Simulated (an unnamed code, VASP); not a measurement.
**W: VASP beside the unnamed code**

```
W
1.0
     0.00000    2.25910    1.65886
     2.25910    0.00000    1.65886
     2.25910    2.25910    0.00000
W
1
Direct
  0.00000 0.00000 0.00000
```

Alike in both runs: task single point; functional LDA; k mesh 22 × 22 × 22; occupations gaussian, width 0.15 eV; no spin polarisation.

```csv
,VASP,unnamed code
version,VASP 6.6.1,unnamed code
potentials or method,"VASP PAW LDA potentials, release 64 (W_sv)","scalar-relativistic, plane waves, PAW"
plane-wave cutoff (eV),520,420
valence electrons in the cell,14,14
```

|  | VASP | unnamed code | unnamed code less VASP |
| --- | --- | --- | --- |
| gap on the k mesh at the Fermi level (eV) | none | none | - |
| pressure (GPa) | -24.4 | -25.7 | -1.24 |
| traceless stress, the component that is largest in VASP (GPa) | -6.35 | -6.34 | +0.010 |

The unnamed code warns that its potentials were made for another functional, while VASP's fit it. LDA's correlation is that of Perdew and Zunger in VASP and of Perdew and Wang (1992) in the unnamed code. A gap of «none» marks a metal or a gap that the smearing closes.

Neither program's run includes spin-orbit coupling.

How long it took:

- unnamed code: 3 s of wall time on 1 thread of an AMD EPYC 9R45 (Zen 5), started by `dft run input.yaml --threads 1 --pin off --max-ram 2048MiB --backend cpu --events-out ev --progress --plain --runs-dir out`.

Each time is that of a single run on a host shared with other jobs, which can slow it. A time includes anything else that the run computed. The unnamed code was a development build.
